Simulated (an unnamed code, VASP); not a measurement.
## Sn in VASP and in the unnamed code

```
CELL_PARAMETERS angstrom
-1.71495 1.76363 2.32265
1.71495 -1.76363 2.32265
1.71495 1.76363 -2.32265
ATOMIC_POSITIONS crystal
Sn 0.00000 0.00000 0.00000
```

Change from the starting cell: volume scaled by 0.98.

Alike in both runs: task single point; functional PBEsol; k mesh 16 × 16 × 16; occupations fermi-dirac, width 0.03 eV; no spin polarisation.

```csv
,VASP,unnamed code
version,VASP 6.6.1,unnamed code
potentials or method,"VASP PAW PBE potentials, release 64 (Sn_d), cutoff 520 eV","all-electron LAPW, scalar-relativistic"
```

|  | VASP | unnamed code | unnamed code less VASP |
| --- | --- | --- | --- |
| pressure (GPa) | -2.8 | -2.8 | +0.05 |
| traceless stress, the component that is largest in VASP (GPa) | 0.35 | 0.35 | 0.000 |

VASP's potentials were made for PBE, not for PBEsol. The unnamed code ran all-electron here, and VASP with PAW potentials.
